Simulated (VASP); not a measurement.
# TaN (Fm-3m) in VASP: notebook

The runs below take TaN through single point, relaxation of cell and atoms, with PBEsol.

Everything below comes from runs of VASP 6.6.1. Logs are shortened: lines on timing, memory, paths and dates and some standing lists are left out, and cuts for length are marked.

### 1 The cell of the first run

It takes space group Fm-3m (No. 225, cubic). The conventional cell has a = 4.423 Å, b = 4.423 Å, c = 4.423 Å, α = 90.00°, β = 90.00°, γ = 90.00°. Ta (site symmetry m-3m) has 6 N at 2.21 Å within 2.9 Å. Within 2.9 Å of N (site symmetry m-3m) lie 6 Ta at 2.21 Å.

### 2 Single point, PBEsol

File INCAR:

```
ALGO = Normal
EDIFF = 1E-6
ENCUT = 600
GGA = PS
GGA_COMPAT = False
ISIF = 2
ISMEAR = 0
LASPH = True
LCHARG = False
LREAL = False
LWAVE = False
NBANDS = 15
NELM = 120
PREC = Accurate
SIGMA = 0.1
```

File KPOINTS:

```
k-points
0
Gamma
  8 8 8
```

File POSCAR:

```
TaN
1.0
    0.0000000000      2.2113230000      2.2113230000
    2.2113230000      0.0000000000      2.2113230000
    2.2113230000      2.2113230000      0.0000000000
Ta N
1 1
Direct
    0.5000000000      0.5000000000      0.5000000000
    0.0000000000      0.0000000000      0.0000000000
```

Potentials or basis: VASP PAW PBE potentials, release 64 (Ta_pv, N).

The run is started by

```sh
$ cat potpaw_PBE.64/Ta_pv/POTCAR potpaw_PBE.64/N/POTCAR > POTCAR
$ mpirun -np 1 vasp_std > vasp.out
```

OUTCAR:

```text
EDIFF = 1E-6
   ENCUT = 600
   GGA = PS
   ISIF = 2
   ISMEAR = 0
   LASPH = True
   LREAL = False
   NELM = 120
   PREC = Accurate

 ion  position               nearest neighbor table
   1  0.500  0.500  0.500-   2 2.21   2 2.21   2 2.21   2 2.21   2 2.21   2 2.21
   2  0.000  0.000  0.000-   1 2.21   1 2.21   1 2.21   1 2.21   1 2.21   1 2.21

  LATTYP: Found a face centered cubic cell.
 ALAT       =     4.4226460000

  Lattice vectors:

 A1 = (   0.0000000000,   2.2113230000,   2.2113230000)
 A2 = (   2.2113230000,   0.0000000000,   2.2113230000)
 A3 = (   2.2113230000,   2.2113230000,   0.0000000000)

Analysis of symmetry for initial positions (statically):
=====================================================================
 Subroutine PRICEL returns:
 Original cell was already a primitive cell.

 Routine SETGRP: Setting up the symmetry group for a
 face centered cubic supercell.

 Subroutine GETGRP returns: Found 48 space group operations
 (whereof 48 operations were pure point group operations)
 out of a pool of 48 trial point group operations.

The static configuration has the point symmetry O_h .

Analysis of symmetry for dynamics (positions and initial velocities):
=====================================================================
 Subroutine PRICEL returns:
 Original cell was already a primitive cell.

 Routine SETGRP: Setting up the symmetry group for a
 face centered cubic supercell.

 Subroutine GETGRP returns: Found 48 space group operations
 (whereof 48 operations were pure point group operations)
 out of a pool of 48 trial point group operations.

The dynamic configuration has the point symmetry O_h .

 Subroutine INISYM returns: Found 48 space group operations
 (whereof 48 operations are pure point group operations),
 and found     1 'primitive' translations

----------------------------------------------------------------------------------------

                                     Primitive cell

  volume of cell :      21.6265

  direct lattice vectors                    reciprocal lattice vectors
     0.000000000  2.211323000  2.211323000    -0.226108985  0.226108985  0.226108985
     2.211323000  0.000000000  2.211323000     0.226108985 -0.226108985  0.226108985
     2.211323000  2.211323000  0.000000000     0.226108985  0.226108985 -0.226108985

  length of vectors
     3.127282977  3.127282977  3.127282977     0.391632251  0.391632251  0.391632251

  position of ions in fractional coordinates (direct lattice)
     0.500000000  0.500000000  0.500000000
     0.000000000  0.000000000  0.000000000

  ion indices of the primitive-cell ions
   primitive index   ion index
                 1           1
                 2           2

----------------------------------------------------------------------------------------

 KPOINTS: k-points

Automatic generation of k-mesh.
 Grid dimensions read from file:
 generate k-points for:    8    8    8

 Generating k-lattice:

  Cartesian coordinates                     Fractional coordinates (reciprocal lattice)
    -0.028263623  0.028263623  0.028263623     0.125000000  0.000000000  0.000000000
     0.028263623 -0.028263623  0.028263623     0.000000000  0.125000000  0.000000000
     0.028263623  0.028263623 -0.028263623     0.000000000  0.000000000  0.125000000

  Length of vectors
     0.048954031  0.048954031  0.048954031

  Shift w.r.t. Gamma in fractional coordinates (k-lattice)
     0.000000000  0.000000000  0.000000000

 Subroutine IBZKPT returns following result:
 ===========================================

 Found     29 irreducible k-points:

 Following reciprocal coordinates:
            Coordinates               Weight
  0.000000  0.000000  0.000000      1.000000
  0.125000  0.000000  0.000000      8.000000
  0.250000  0.000000  0.000000      8.000000
  0.375000  0.000000  0.000000      8.000000
  0.500000  0.000000  0.000000      4.000000
  0.125000  0.125000  0.000000      6.000000
[... 16 lines left out ...]
  0.500000  0.250000  0.125000     48.000000
 -0.375000  0.250000  0.125000     24.000000
 [... further k-points ...]
   k-points           NKPTS =     29   k-points in BZ     NKDIM =     29   number of bands    NBANDS=     15
   number of dos      NEDOS =    301   number of ions     NIONS =      2
   total plane-waves  NPLWV =  21952
   dimension x,y,z NGX =    28 NGY =   28 NGZ =   28
   dimension x,y,z NGXF=    56 NGYF=   56 NGZF=   56
   ions per type =               1   1
   NGX,Y,Z   is equivalent  to a cutoff of  14.88, 14.88, 14.88 a.u.
   NGXF,Y,Z  is equivalent  to a cutoff of  29.77, 29.77, 29.77 a.u.
 SYSTEM =  unknown system
   PREC   = accura    normal or accurate (medium, high low for compatibility)
   ISTART =      0    job   : 0-new  1-cont  2-samecut
   ICHARG =      2    charge: 1-file 2-atom 10-const
   ISPIN  =      1    spin polarized calculation?
   LNONCOLLINEAR =      F non collinear calculations
   LSORBIT =      F    spin-orbit coupling
   LASPH  =      T    aspherical Exc in radial PAW
   ENCUT  =  600.0 eV  44.10 Ry    6.64 a.u.   6.25  6.25  6.25*2*pi/ulx,y,z
   NELM   =    120;   NELMIN=  2; NELMDL= -5     # of ELM steps
   EDIFF  = 0.1E-05   stopping-criterion for ELM
   LREAL  =      F    real-space projection
   EDIFFG = 0.1E-04   stopping-criterion for IOM
   NSW    =      0    number of steps for IOM
   IBRION =     -1    ionic relax: 0-MD 1-quasi-New 2-CG
   NFREE  =      0    steps in history (QN), initial steepest desc. (CG)
   ISIF   =      2    stress and relaxation
   ISYM   =      2    0-nonsym 1-usesym 2-fastsym
   POTIM  = 0.5000    time-step for ionic-motion
   TEBEG  =    0.0;   TEEND  =   0.0 temperature during run
   PSTRESS=    0.0 pullay stress
   NELECT =      16.0000    total number of electrons
   NUPDOWN=      -1.0000    fix difference up-down
   EMIN   =  10.00;   EMAX   =-10.00  energy-range for DOS
   EFERMI =   0.00;   METHOD = LEGACY
   ISMEAR =     0;   SIGMA  =   0.10  broadening in eV -4-tet -1-fermi 0-gaus
   EFERMI_NEDOS =   21; number of points for ismear=-14 and -15
   IALGO  =     38    algorithm
   IMIX   =      4    mixing-type and parameters
     AMIX     =   0.40;   BMIX     =  1.00
     AMIX_MAG =   1.60;   BMIX_MAG =  1.00
  volume/ion in A,a.u.               =      10.81        72.97
  Fermi-wavevector in a.u.,A,eV,Ry     =   1.480651  2.798024 29.828417  2.192327
  Thomas-Fermi vector in A             =   2.594659
   LORBIT       =      0    0 simple, 1 ext, 2 COOP (PROOUT), +10 PAW based schemes
   GGA     = PS    functional components
   LHFCALC =     F    Hartree Fock is set to
   AEXX    =    0.0000 exact exchange contribution
   IVDW    =     0    specifies the selected vdW correction
   LEPSILON=     F    determine dielectric tensor
   LRPA    =     F    only Hartree local field effects (RPA)
 non-spin polarized calculation
 Gauss-broadening in eV      SIGMA  =   0.10
  energy-cutoff  :      600.00
  volume of cell :       21.63
 maximum number of plane-waves:       740
 NGX is ok and might be reduce to    28

 number of electron      15.9999999 magnetization

 Free energy of the ion-electron system (eV)
  ---------------------------------------------------
  ext. energy  EPLUGINS =         0.00000000
  ---------------------------------------------------
  free energy    TOTEN  =       -23.17181650 eV

  energy without entropy =      -23.16834035  energy(sigma->0) =      -23.17007842

 E-fermi :   9.2377     XC(G=0): -13.4948

 val. band max:        9.2119106509   @ k =   0.0000   0.0000   0.0000
 cond. band min:       9.3869477120   @ k =   0.5000   0.1250   0.0000
 fundamental gap:      0.1750370611
 Fermi energy:         9.2377450981

 k-point     1 :       0.0000    0.0000    0.0000
  band No.  band energies     occupation
      1     -26.5442      2.00000
      2     -26.5442      2.00000
      3     -26.5442      2.00000
      4      -9.4793      2.00000
      5       5.4433      2.00000
      6       5.4433      2.00000
      7       5.4433      2.00000
      8       7.1062      2.00000
      9       7.1062      2.00000
     10       7.1062      2.00000
     11       9.2119      1.28515
     12       9.2119      1.28515
     13      10.5842      0.00000
     14      18.5526      0.00000
     15      21.5233      0.00000

 k-point     2 :       0.1250    0.0000    0.0000
  band No.  band energies     occupation
      1     -26.6706      2.00000
      2     -26.5560      2.00000
      3     -26.5560      2.00000
      4      -9.1169      2.00000
      5       3.8935      2.00000
      6       4.4035      2.00000
      7       4.4035      2.00000
      8       7.6239      2.00000
      9       7.6239      2.00000
     10       7.6606      2.00000
     11      10.5445      0.00000
     12      10.5445      0.00000
     13      11.6271      0.00000
     14      19.6426      0.00000
     15      21.5224      0.00000

 k-point     3 :       0.2500    0.0000    0.0000
  band No.  band energies     occupation
      1     -26.9634      2.00000
      2     -26.5841      2.00000
      3     -26.5841      2.00000
      4      -8.1791      2.00000
      5       1.6125      2.00000
      6       2.9953      2.00000
      7       2.9953      2.00000
      8       8.4183      2.00000
      9       8.7930      2.00000
     10       8.7930      2.00000
     11      13.0130      0.00000
     12      13.0130      0.00000
     13      13.4408      0.00000
     14      21.3958      0.00000
     15      21.5716      0.00000
[... 343 lines left out ...]
 k-point    23 :       0.5000    0.2500    0.1250
  band No.  band energies     occupation
      1     -27.1641      2.00000
      2     -26.8079      2.00000
      3     -26.6684      2.00000
      4      -7.2915      2.00000
      5       0.3440      2.00000
      6       2.2311      2.00000
      7       2.6615      2.00000
      8       8.0602      2.00000
      9      11.0673      0.00000
     10      11.2842      0.00000
     11      12.7196      0.00000
     12      15.1543      0.00000
     13      17.2234      0.00000
     14      19.6299      0.00000
     15      21.5461      0.00000

 k-point    24 :      -0.3750    0.2500    0.1250
  band No.  band energies     occupation
      1     -27.2266      2.00000
      2     -26.8283      2.00000
      3     -26.6927      2.00000
      4      -7.0633      2.00000
      5       0.1233      2.00000
      6       2.1779      2.00000
      7       2.2660      2.00000
      8       9.3903      0.03099
      9       9.8330      0.00000
     10      11.7461      0.00000
     11      14.2033      0.00000
     12      15.3818      0.00000
     13      17.4508      0.00000
     14      19.1679      0.00000
     15      21.5422      0.00000

 [... further k-points ...]
[... 5 lines left out ...]
  --------------------------------------------------------------------------------------
  -------------------------------------------------------------------------------------
  Total       -1.3147443     -1.3147443     -1.3147443     -0.0000000     -0.0000000      0.0000000
  in kB      -97.4014282    -97.4014282    -97.4014282     -0.0000000     -0.0000000      0.0000000
  external PRESSURE =     -97.4014282 kB  Pullay stress =       0.0000000 kB

 VOLUME and BASIS-vectors are now :
 -----------------------------------------------------------------------------
  energy-cutoff  :      600.00
  volume of cell :       21.63
      direct lattice vectors                 reciprocal lattice vectors
     0.000000000  2.211323000  2.211323000    -0.226108985  0.226108985  0.226108985
     2.211323000  0.000000000  2.211323000     0.226108985 -0.226108985  0.226108985
     2.211323000  2.211323000  0.000000000     0.226108985  0.226108985 -0.226108985

 POSITION                                       TOTAL-FORCE (eV/Angst)
 -----------------------------------------------------------------------------------
      2.21132      2.21132      2.21132        -0.000000      0.000000      0.000000
      0.00000      0.00000      0.00000         0.000000     -0.000000     -0.000000
 -----------------------------------------------------------------------------------
    total drift:                                0.000000      0.000000      0.000000

  FREE ENERGIE OF THE ION-ELECTRON SYSTEM (eV)
  ---------------------------------------------------
  free  energy   TOTEN  =       -23.1718164953 eV

  energy  without entropy=      -23.1683403517  energy(sigma->0) =      -23.17007842
```

Wall time 20 s (1 thread of Intel Xeon 8481C, shared host); peak memory 0.16 GiB.

Results:

```
Free energy            : -23.1718 eV
Pressure               : -9.7 GPa
Band gap on the k mesh : zero (bands 8 and 9 overlap by 3.94 eV)
```

Caveat: the cell stands under tension; the PAW data sets were made with another functional, which shifts forces and pressure a little; spin-orbit coupling is left out, which moves the levels of the heavy elements.

### 3 Single point, PBEsol

This run uses another cell than the first one, of 10.47 Å³/atom.

File INCAR:

```
PREC = Accurate ; ENCUT = 600
EDIFF = 1E-6 ; ISMEAR = 0
SIGMA = 0.1 ; LREAL = F
LASPH = T ; NELM = 120
ALGO = Normal ; ISIF = 2
LWAVE = F ; LCHARG = F
GGA = PS ; NBANDS = 15
GGA_COMPAT = F
```

File KPOINTS:

```
regular mesh
0
Gamma
  16 16 16
```

File POSCAR:

```
TaN
1.0
    0.0000000000      2.1874205795      2.1874205795
    2.1874205795      0.0000000000      2.1874205795
    2.1874205795      2.1874205795      0.0000000000
Ta N
1 1
Direct
    0.5000000000      0.5000000000      0.5000000000
    0.0000000000      0.0000000000      0.0000000000
```

Potentials or basis: VASP PAW PBE potentials, release 64 (Ta_pv, N).

The run is started by

```sh
$ cat potpaw_PBE.64/Ta_pv/POTCAR potpaw_PBE.64/N/POTCAR > POTCAR
$ mpirun -np 1 vasp_std > vasp.out
```

Run time: 48 s. Hardware: 1 thread of Intel Xeon 8481C, shared host; peak memory 0.21 GiB.

It converged, with:

```
Free energy            : -23.2134 eV
Pressure               : 1.1 GPa
Band gap on the k mesh : zero (bands 8 and 9 overlap by 4.13 eV)
```

Levels at points of the mesh, in eV from the Fermi level:
| k point | band 5 | band 6 | band 7 | band 8 | band 9 | band 10 | band 11 | band 12 |
| --- | --- | --- | --- | --- | --- | --- | --- | --- |
| (0.00, 0.00, 0.00) | -3.83 | -3.83 | -3.83 | -2.16 | -2.16 | -2.16 | 0.04 | 0.04 |
| (0.50, 0.00, 0.00) | -10.52 | -7.69 | -7.69 | 1.97 | 1.97 | 2.07 | 3.87 | 7.73 |
| (0.50, 0.50, 0.00) | -6.65 | -5.60 | -4.64 | -4.64 | 2.15 | 3.66 | 3.66 | 4.74 |

Caveat: the PAW data sets were made with another functional, which shifts forces and pressure a little; spin-orbit coupling is left out, which moves the levels of the heavy elements.

### 4 Relaxation of cell and atoms, PBEsol

This run uses another cell than the first one, of 10.48 Å³/atom.

File INCAR:

```
SYSTEM = TaN
ALGO = Normal
EDIFF = 1E-7
EDIFFG = -0.002
ENCUT = 600
GGA = PS
GGA_COMPAT = .FALSE.
IBRION = 2
ISIF = 3
ISMEAR = 0
LASPH = .TRUE.
LCHARG = .FALSE.
LREAL = .FALSE.
LWAVE = .FALSE.
NELM = 120
NELMIN = 4
NSW = 100
PREC = Accurate
SIGMA = 0.1
```

File KPOINTS:

```
k-points
0
G
  16 16 16
  0 0 0
```

File POSCAR:

```
TaN
1.0
    0.0000000000      2.1884874471      2.1884874471
    2.1884874471      0.0000000000      2.1884874471
    2.1884874471      2.1884874471      0.0000000000
Ta N
1 1
Direct
    0.5000000000      0.5000000000      0.5000000000
    0.0000000000      0.0000000000      0.0000000000
```

The run is started by

```sh
$ cat potpaw_PBE.64/Ta_pv/POTCAR potpaw_PBE.64/N/POTCAR > POTCAR
$ mpirun -np 1 vasp_std > vasp.out
```

Wall time 60 s (1 thread of Intel Xeon 8481C, shared host); peak memory 0.2 GiB.

The run converged. Its results:

```yaml
Free_energy: -23.2136 eV
Relaxed_volume: 10.50 Å³/atom
Relaxed_cell: a = 3.097 Å, b = 3.097 Å, c = 3.097 Å, α = 60.00°, β = 60.00°, γ = 60.00°
Space_group_after_relaxing_to_0.1_Å: Fm-3m (No. 225)
Energy_gained_by_relaxing: 0.0 meV/atom
Ionic_steps: 3
Pressure_after_relaxing: 0.0 GPa
Band_gap_on_the_k_mesh: zero (bands 8 and 9 overlap by 4.11 eV)
```

Final structure:
```yaml
crystal:
  lattice:
    - [0.00000, 2.18972, 2.18972]
    - [2.18972, 0.00000, 2.18972]
    - [2.18972, 2.18972, 0.00000]
  atoms:
    - { symbol: Ta, position: [0.50000, 0.50000, 0.50000] }
    - { symbol: N, position: [0.00000, 0.00000, 0.00000] }
```

Levels at points of the mesh, in eV from the Fermi level:
```csv
k point,band 5,band 6,band 7,band 8,band 9,band 10,band 11,band 12
"(0.00, 0.00, 0.00)",-3.82,-3.82,-3.82,-2.15,-2.15,-2.15,0.04,0.04
"(0.50, 0.00, 0.00)",-10.50,-7.67,-7.67,1.96,1.96,2.06,3.86,7.70
"(0.50, 0.50, 0.00)",-6.65,-5.58,-4.63,-4.63,2.14,3.65,3.65,4.71
```

Caveat: the highest band is partly filled, so the run has too few bands; the PAW data sets were made with another functional, which shifts forces and pressure a little; spin-orbit coupling is left out, which moves the levels of the heavy elements.

### 5 Overview

```csv
task,cell,k mesh,gap on the mesh (eV),pressure (GPa)
single point,"a = 3.127 Å, angles 60.0°, 2 atoms",8 × 8 × 8,none,-9.7
single point,"a = 3.093 Å, angles 60.0°, 2 atoms",16 × 16 × 16,none,1.1
relaxation of cell and atoms,"relaxed from a = 3.095 Å, angles 60.0°, 2 atoms",16 × 16 × 16,none,0.0
```

Alike in all rows: level PBEsol; potentials or basis VASP PAW PBE potentials, release 64 (Ta_pv, N); no spin polarisation; cutoff (eV) 600; smearing gaussian 0.1 eV.

Caveats: the PAW data sets were made with another functional, which shifts forces and pressure a little; spin-orbit coupling is left out, which moves the levels of the heavy elements; the cell stands under tension (at least some runs); the highest band is partly filled, so the run has too few bands (at least some runs).

Absolute energies hang on the potentials; compare differences alone.

The gap in the log of VASP goes by the Fermi energy; the results here count the filled bands.